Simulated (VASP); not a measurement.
Write the native input for VASP 6.6.1 that does the following.

| Quantity | Value |
| --- | --- |
| Task | single point |
| Functional | PBE |
| Potentials or basis | VASP PAW PBE potentials, release 64 (Ba_sv, S) |
| Cutoff | 520 eV |
| k mesh | 8 × 8 × 6 |
| Occupations | gaussian, width 0.05 eV |
| Spin | no spin polarisation |
| Dipole correction | no |
| Further INCAR settings | ALGO = Normal; EDIFF = 1e-06; NBANDS = 24 |

The structure of BaS lies in POSCAR:

```
BaS
1.0
    4.4123825862      0.0000000000      0.0000000000
   -2.2061912931      3.8212354109      0.0000000000
    0.0000000000      0.0000000000      7.7539147376
Ba S
2 2
Direct
    0.3333333333      0.6666666667      0.2500000000
    0.6666666667      0.3333333333      0.7500000000
    0.0000000000      0.0000000000      0.0000000000
    0.0000000000      0.0000000000      0.5000000000
```

The input as run:

INCAR

```
SYSTEM = BaS
  ALGO = Normal
  EDIFF = 1E-6
  ENCUT = 520
  GGA = PE
  ISIF = 2
  ISMEAR = 0
  LASPH = .True.
  LCHARG = .False.
  LREAL = .False.
  LWAVE = .False.
  NBANDS = 24
  NELM = 100
  PREC = Accurate
  SIGMA = 0.05
```

KPOINTS

```
k-points
0
Gamma
  8 8 6
  0 0 0
```

Potentials or basis: VASP PAW PBE potentials, release 64 (Ba_sv, S).

The run is started by

```bash
$ cat potpaw_PBE.64/Ba_sv/POTCAR potpaw_PBE.64/S/POTCAR > POTCAR
$ mpirun -np 1 vasp_std > vasp.out
```

It gave:

- Pressure: 0.6 GPa
- Band gap on the k mesh: 1.91 eV (least direct gap 2.20 eV)

Caveat: spin-orbit coupling is left out, which moves the levels of the heavy elements.

Wall time 100 s on 1 thread of Intel(R) Xeon(R) Platinum 8259CL CPU @ 2.50GHz (Skylake/Cascade Lake), with other jobs on the host, peak memory 0.32 GiB.
